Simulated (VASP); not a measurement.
Write the native input for VASP 6.6.1 that does the following.

```
Task                   : single point
Functional             : PBEsol
Potentials or basis    : VASP PAW PBE potentials, release 64 (Ir)
Cutoff                 : 500 eV
k mesh                 : 18 × 18 × 18
Occupations            : gaussian, width 0.05 eV
Spin                   : no spin polarisation
Dipole correction      : no
Further INCAR settings : ALGO = Normal; EDIFF = 1e-06; NBANDS = 10
```

The structure of Ir lies in POSCAR:

```
Ir
1.0
    0.0000000000      1.9072212785      1.9072212785
    1.9072212785      0.0000000000      1.9072212785
    1.9072212785      1.9072212785      0.0000000000
Ir
1
Direct
    0.0000000000      0.0000000000      0.0000000000
```

The input as run:

INCAR

```
SYSTEM = Ir
ALGO = Normal
EDIFF = 1E-6
ENCUT = 500
GGA = PS
GGA_COMPAT = .False.
ISIF = 2
ISMEAR = 0
LASPH = .True.
LCHARG = .False.
LREAL = .False.
LWAVE = .False.
NBANDS = 10
NELM = 120
PREC = Accurate
SIGMA = 0.05
```

KPOINTS

```
k-points
0
Gamma
  18 18 18
  0 0 0
```

Potentials or basis: VASP PAW PBE potentials, release 64 (Ir).

Launch:

```bash
$ cat potpaw_PBE.64/Ir/POTCAR > POTCAR
$ mpirun -np 1 vasp_std > vasp.out
```

Results of the run:

The pressure is 6.0 GPa and the band gap on the k mesh is zero (an odd number of electrons rules out a gap without spin polarisation).

Caveat: the cell stands under pressure; the PAW data sets were made with another functional, which shifts forces and pressure a little; spin-orbit coupling is left out, which moves the levels of the heavy elements.

It took 14 s on 1 thread of Intel Xeon 8481C, with other jobs on the host, peak memory 0.15 GiB.
